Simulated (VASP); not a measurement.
# CdTe in VASP: a series of runs, part 2 of 2

VASP 6.6.1. The steps go on from the part before.

### Step 3. Single point, r2SCAN (uniaxial z strain +0.5%)

The input, POSCAR:

```
CdTe
1.0
    0.0000000000      3.2799551159      3.2963548915
    3.2799551159      0.0000000000      3.2963548915
    3.2799551159      3.2799551159      0.0000000000
Cd Te
1 1
Direct
    0.0000000000      0.0000000000      0.0000000000
    0.2500000000      0.2500000000      0.2500000000
```

The input, INCAR.step1:

```
PREC     = Accurate       # precision mode
ENCUT    = 520            # plane-wave cutoff, eV
ISMEAR   = 0              # smearing method
SIGMA    = 0.01           # smearing width, eV
LREAL    = False          # projectors in reciprocal space
LASPH    = True           # aspherical terms in the spheres
NELM     = 100            # most SCF steps
NBANDS   = 16             # bands
GGA      = PE             # functional
ALGO     = Normal         # electronic algorithm
EDIFF    = 1E-4           # SCF threshold, eV
LWAVE    = True           # write WAVECAR
LCHARG   = False          # write CHGCAR
```

The input, INCAR.step2:

```
PREC     = Accurate       # precision mode
ENCUT    = 520            # plane-wave cutoff, eV
EDIFF    = 1E-6           # SCF threshold, eV
ISMEAR   = 0              # smearing method
SIGMA    = 0.01           # smearing width, eV
LREAL    = False          # projectors in reciprocal space
LASPH    = True           # aspherical terms in the spheres
NELM     = 100            # most SCF steps
ALGO     = Normal         # electronic algorithm
ISIF     = 2              # what is computed and relaxed
LWAVE    = False          # write WAVECAR
LCHARG   = True           # write CHGCAR
METAGGA  = R2SCAN         # meta-GGA
LMIXTAU  = True         
LELF     = True           # ELF
LVHAR    = True         
NBANDS   = 16             # bands
ISTART   = 1
```

The input, KPOINTS:

```
regular mesh
0
Gamma
  6 6 6
```

Potentials or basis: VASP PAW PBE potentials, release 64 (Cd, Te).

Run with:

```console
cat potpaw_PBE.64/Cd/POTCAR potpaw_PBE.64/Te/POTCAR > POTCAR
cp INCAR.step1 INCAR
mpirun -np 1 vasp_std > vasp.out
cp INCAR.step2 INCAR
mpirun -np 1 vasp_std > vasp.out
```

OUTCAR:

```text
PREC = Accurate
   ENCUT = 520
   EDIFF = 1E-6
   ISMEAR = 0
   LREAL = False
   LASPH = True
   NELM = 100
   ISIF = 2
   METAGGA = R2SCAN
   ISTART = 1

 ion  position               nearest neighbor table
   1  0.000  0.000  0.000-   2 2.85   2 2.85   2 2.85   2 2.85
   2  0.250  0.250  0.250-   1 2.85   1 2.85   1 2.85   1 2.85

  LATTYP: Found a body centered tetragonal cell.
 ALAT       =     4.6385570089
 C/A-ratio  =     1.4212846302

  Lattice vectors:

 A1 = (  -3.2799551159,   0.0000000000,   3.2963548915)
 A2 = (   3.2799551159,   0.0000000000,   3.2963548915)
 A3 = (   0.0000000000,   3.2799551159,  -3.2963548915)

Analysis of symmetry for initial positions (statically):
=====================================================================
 Subroutine PRICEL returns:
 Original cell was already a primitive cell.

 Routine SETGRP: Setting up the symmetry group for a
 body centered tetragonal supercell.

 Subroutine GETGRP returns: Found  8 space group operations
 (whereof  8 operations were pure point group operations)
 out of a pool of 16 trial point group operations.

The static configuration has the point symmetry D_2d.

Analysis of symmetry for dynamics (positions and initial velocities):
[... 162 lines left out ...]
 val. band max:        1.7393306735   @ k =   0.0000   0.0000   0.0000
 cond. band min:       2.8713235378   @ k =   0.0000   0.0000   0.0000
 fundamental gap:      1.1319928643
 Fermi energy:         1.8352197250

 k-point     1 :       0.0000    0.0000    0.0000
  band No.  band energies     occupation
      1      -9.5559      2.00000
      2      -6.6983      2.00000
      3      -6.6971      2.00000
      4      -6.6971      2.00000
      5      -6.4449      2.00000
      6      -6.4445      2.00000
[... 433 lines left out ...]
      3      -6.5659      2.00000
      4      -6.5037      2.00000
      5      -6.4237      2.00000
      6      -6.0090      2.00000
[... 8 lines left out ...]
     15      12.8586      0.00000
     16      13.6346      0.00000

 [... further k-points ...]

------------------------ aborting loop because EDIFF is reached ----------------------------------------

  FORCE on cell =-STRESS in cart. coord.  units (eV):
  Direction    XX          YY          ZZ          XY          YZ          ZX
  --------------------------------------------------------------------------------------
  -------------------------------------------------------------------------------------
  Total       -0.0393983     -0.0393983     -0.0771528      0.0000000     -0.0000000      0.0000000
  in kB       -0.8899960     -0.8899960     -1.7428606      0.0000000     -0.0000000      0.0000000
  external PRESSURE =      -1.1742842 kB  Pullay stress =       0.0000000 kB

 VOLUME and BASIS-vectors are now :
 -----------------------------------------------------------------------------
  energy-cutoff  :      520.00
  volume of cell :       70.93
      direct lattice vectors                 reciprocal lattice vectors
     0.000000000  3.279955116  3.296354892    -0.152441110  0.152441110  0.151682697
     3.279955116  0.000000000  3.296354892     0.152441110 -0.152441110  0.151682697
     3.279955116  3.279955116  0.000000000     0.152441110  0.152441110 -0.151682697

 POSITION                                       TOTAL-FORCE (eV/Angst)
 -----------------------------------------------------------------------------------
      0.00000      0.00000      0.00000         0.000000      0.000000      0.000000
      1.63998      1.63998      1.64818        -0.000000     -0.000000     -0.000000
 -----------------------------------------------------------------------------------
    total drift:                               -0.000001     -0.000001     -0.000001

  FREE ENERGIE OF THE ION-ELECTRON SYSTEM (eV)
  ---------------------------------------------------
  free  energy   TOTEN  =       -46.6412656503 eV

  energy  without entropy=      -46.6412656503  energy(sigma->0) =      -46.64126565
```

OUTCAR.step1:

```text
PREC = Accurate
   ENCUT = 520
   ISMEAR = 0
   LREAL = False
   LASPH = True
[... 679 lines left out ...]
      0.00000      0.00000      0.00000         0.000000      0.000000      0.000000
      1.63998      1.63998      1.64818        -0.000000     -0.000000     -0.000000
 -----------------------------------------------------------------------------------
    total drift:                               -0.000000     -0.000000     -0.000000

  FREE ENERGIE OF THE ION-ELECTRON SYSTEM (eV)
  ---------------------------------------------------
  free  energy   TOTEN  =        -4.8019776171 eV

  energy  without entropy=       -4.8019776171  energy(sigma->0) =       -4.80197762
```

Run time: 82 s. Hardware: 1 thread of Intel Xeon Platinum 8559C (Emerald Rapids), shared host; peak memory 0.23 GiB.

What came out:

| Quantity | Value |
| --- | --- |
| Free energy | -46.6413 eV |
| Pressure | -0.1 GPa |
| Band gap on the k mesh | 1.13 eV, direct |

Stress tensor (GPa, compression positive):
```
-0.09  0.00  0.00
 0.00 -0.09  0.00
 0.00  0.00 -0.17
```

Levels at points of the mesh, in eV from the valence-band top:
```tsv
k point	band 6	band 7	band 8	band 9	band 10	band 11	band 12	band 13
(0.00, 0.00, 0.00)	-8.18	-0.02	0.00	0.00	1.13	5.05	5.05	5.05
(0.50, 0.00, 0.00)	-7.84	-4.27	-0.75	-0.72	2.18	5.58	5.61	7.37
(0.50, 0.50, 0.00)	-7.71	-4.17	-1.76	-1.76	2.97	3.01	9.19	9.60
(0.50, 0.00, 0.50)	-7.70	-4.15	-1.79	-1.78	2.95	2.97	9.23	9.58
```

Caveat: the cell differs from its parent crystal (uniaxial z strain +0.5%); the PAW data sets were made with another functional, which shifts forces and pressure a little; spin-orbit coupling is left out, which moves the levels of the heavy elements.

### Step 4. Single point, PBE (strain -1.0%)

The input, INCAR:

```
SYSTEM = CdTe
ALGO = Normal
EDIFF = 1E-6
ENCUT = 500
GGA = PE
GGA_COMPAT = .False.
ISIF = 2
ISMEAR = 0
LASPH = .True.
LCHARG = .False.
LREAL = .False.
LWAVE = .False.
NBANDS = 16
NELM = 120
PREC = Accurate
SIGMA = 0.01
```

The input, KPOINTS:

```
k-points
0
Gamma
  4 4 4
  0 0 0
```

The input, POSCAR:

```
CdTe
1.0
    0.0000000000      3.2471555647      3.2471555647
    3.2471555647      0.0000000000      3.2471555647
    3.2471555647      3.2471555647      0.0000000000
Cd Te
1 1
Direct
    0.0000000000      0.0000000000      0.0000000000
    0.2500000000      0.2500000000      0.2500000000
```

Run with:

```console
cat potpaw_PBE.64/Cd/POTCAR potpaw_PBE.64/Te/POTCAR > POTCAR
mpirun -np 1 vasp_std > vasp.out
```

Run time: 23 s. Hardware: 1 thread of Intel Xeon Platinum 8488C (Sapphire Rapids), shared host; peak memory 0.2 GiB.

The run converged. Its results:

| Item | Value |
| --- | --- |
| Free energy | -4.7203 eV |
| Pressure | 2.6 GPa |
| Band gap on the k mesh | 0.74 eV, direct |

Levels at points of the mesh, in eV from the valence-band top:
```csv
k point,band 5,band 6,band 7,band 8,band 9,band 10,band 11,band 12,band 13,band 14
"(0.00, 0.00, 0.00)",-8.04,-8.04,0.00,0.00,0.00,0.74,4.59,4.59,4.59,7.45
"(0.50, 0.00, 0.00)",-8.03,-7.69,-4.40,-0.77,-0.77,1.80,5.17,5.17,7.07,8.63
"(0.50, 0.50, 0.00)",-8.01,-7.55,-4.29,-1.85,-1.85,2.61,2.66,8.81,9.09,9.09
```

Caveat: the cell differs from its parent crystal (strain -1.0%); spin-orbit coupling is left out, which moves the levels of the heavy elements.

### Step 5. Summary

| level | cell | k mesh | cutoff (eV) | smearing | gap on the mesh (eV) | pressure (GPa) |
| --- | --- | --- | --- | --- | --- | --- |
| PBE | a = 4.642 Å, angles 59.6°, 2 atoms | 6 × 6 × 6 | 520 | fermi-dirac 0.02 eV | 0.66 | 1.4 |
| r2SCAN | a = 4.650, b = 4.650, c = 4.639 Å, angles 60.1, 60.1, 59.8°, 2 atoms | 6 × 6 × 6 | 520 | gaussian 0.01 eV | 1.13 | -0.1 |
| PBE | a = 4.592 Å, angles 60.0°, 2 atoms | 4 × 4 × 4 | 500 | gaussian 0.01 eV | 0.74 | 2.6 |

Alike in all rows: task single point; potentials or basis VASP PAW PBE potentials, release 64 (Cd, Te); no spin polarisation.

Caveats: spin-orbit coupling is left out, which moves the levels of the heavy elements; the PAW data sets were made with another functional, which shifts forces and pressure a little (some runs).

Absolute energies hang on the potentials; compare differences alone.
